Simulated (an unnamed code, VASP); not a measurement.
# One calculation of Fe, two programs

```
Fe
1.0
    -1.51911    1.51911    1.29124
     1.51911   -1.51911    1.29124
     1.51911    1.51911   -1.29124
Fe
1
Direct
  0.00000 0.00000 0.00000
```

Alike in both runs: task single point; functional PBEsol; k mesh 26 × 26 × 26; occupations gaussian, width 0.15 eV; collinear spin.

|  | VASP | unnamed code |
| --- | --- | --- |
| version | VASP 6.6.1 | unnamed code |
| potentials or method | VASP PAW PBE potentials, release 64 (Fe) | scalar-relativistic, plane waves, PAW |
| plane-wave cutoff (eV) | 520 | 420 |
| valence electrons in the cell | 8 | 16 |

|  | VASP | unnamed code | unnamed code less VASP |
| --- | --- | --- | --- |
| gap on the k mesh at the Fermi level (eV) | none | none | - |
| pressure (GPa) | -10.9 | -11.5 | -0.59 |
| traceless stress, the component that is largest in VASP (GPa) | 11.95 | 12.31 | +0.365 |
| net moment per atom (μB) | 2.44 | 2.41 | -0.028 |
| size of the moment on the site where the two differ most (μB) | 2.43 | 2.44 | +0.014 |

VASP's potentials were made for PBE, not for PBEsol. Site moments also hang on the region over which each program counts them. A gap of «none» marks a metal or a gap that the smearing closes. VASP's potentials hold 8 valence electrons a cell and the unnamed code's 16, so a difference there can come from the potentials and not from the codes.

Time and hardware:

|  | VASP | unnamed code |
| --- | --- | --- |
| wall time | not given | 37 s |
| run on | 1 core | 1 thread |
| processor | virtual AMD Turin | Arm Neoverse V2 |
| launch command | `mpirun -np 1 vasp_std > vasp.out` | `dft run input.yaml --threads 1 --pin off --max-ram 2560MiB --backend cpu --events-out ev --progress --plain --runs-dir out` |

Each run was timed once on a host shared with other jobs, which can slow it. A run may also have computed things that aren't shown. The unnamed code was a development build.
